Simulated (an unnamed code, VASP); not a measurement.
**Two plane-wave programs on NbP**

The input INCAR:

```
ALGO = Normal
EDIFF = 1E-6
ENCUT = 520
GGA = PE
ISIF = 2
ISMEAR = -1
LASPH = True
LCHARG = False
LREAL = False
LWAVE = False
NBANDS = 26
NELM = 60
PREC = Accurate
SIGMA = 0.02
```

The input KPOINTS:

```
k-points
0
Gamma
  8 8 8
```

Contents of POSCAR:

```
NbP
1.0
   -1.6725842986      1.6725842986      5.7225278345
    1.6725842986     -1.6725842986      5.7225278345
    1.6725842986      1.6725842986     -5.7225278345
Nb P
2 2
Direct
    0.7499687201      0.7499687201      0.0000000000
    0.4999687201      0.9999687201      0.5000000000
    0.3326598549      0.3326598549      0.0000000000
    0.0826598549      0.5826598549      0.5000000000
```

Input for the unnamed code:

```yaml
crystal:
  lattice:
    - [-1.6725842986, 1.6725842986, 5.7225278345]
    - [1.6725842986, -1.6725842986, 5.7225278345]
    - [1.6725842986, 1.6725842986, -5.7225278345]
  atoms:
    - { symbol: Nb, position: [0.7499687201, 0.7499687201, 0.0] }
    - { symbol: Nb, position: [0.4999687201, 0.9999687201, 0.5] }
    - { symbol: P, position: [0.3326598549, 0.3326598549, 0.0] }
    - { symbol: P, position: [0.0826598549, 0.5826598549, 0.5] }
kpoints:
  mp_grid: { grid: [8, 8, 8] }
hamiltonian:
  xc: pbe
scf:
  occupations: { method: fermi_dirac, width: 0.02 }
  n_extra_bands: 5
output:
  forces: true
  stress: true
  eigenvalues: true
```

Alike in both runs: task single point; functional PBE; k mesh 8 × 8 × 8; occupations fermi-dirac, width 0.02 eV; no spin polarisation.

|  | VASP | unnamed code |
| --- | --- | --- |
| version | VASP 6.6.1 | unnamed code |
| potentials or method | VASP PAW PBE potentials, release 64 (Nb_sv, P) | plane waves, PAW |
| plane-wave cutoff (eV) | 520 | 420 |
| valence electrons in the cell | 36 | 36 |

```csv
,VASP,unnamed code,unnamed code less VASP
pressure (GPa),-0.3,0.1,+0.39
"traceless stress, the component that is largest in VASP (GPa)",0.14,0.12,-0.023
rms of the force components (eV/Å),0.005,0.006,+0.0008
```

Atom by atom the forces differ by 0.001 eV/Å (rms over components).

Cost of the runs:

- unnamed code: 8.9 s of wall time on 2 threads of an Intel Xeon at 2.5 GHz (Skylake/Cascade Lake), started by `dft run input.yaml --threads 2 --pin off --max-ram 3686MiB --backend cpu --events-out ev --progress --plain --runs-dir out`.

Each time is that of a single run on a shared host, so it is rough. A time includes anything else that the run computed. The unnamed code was a development build.
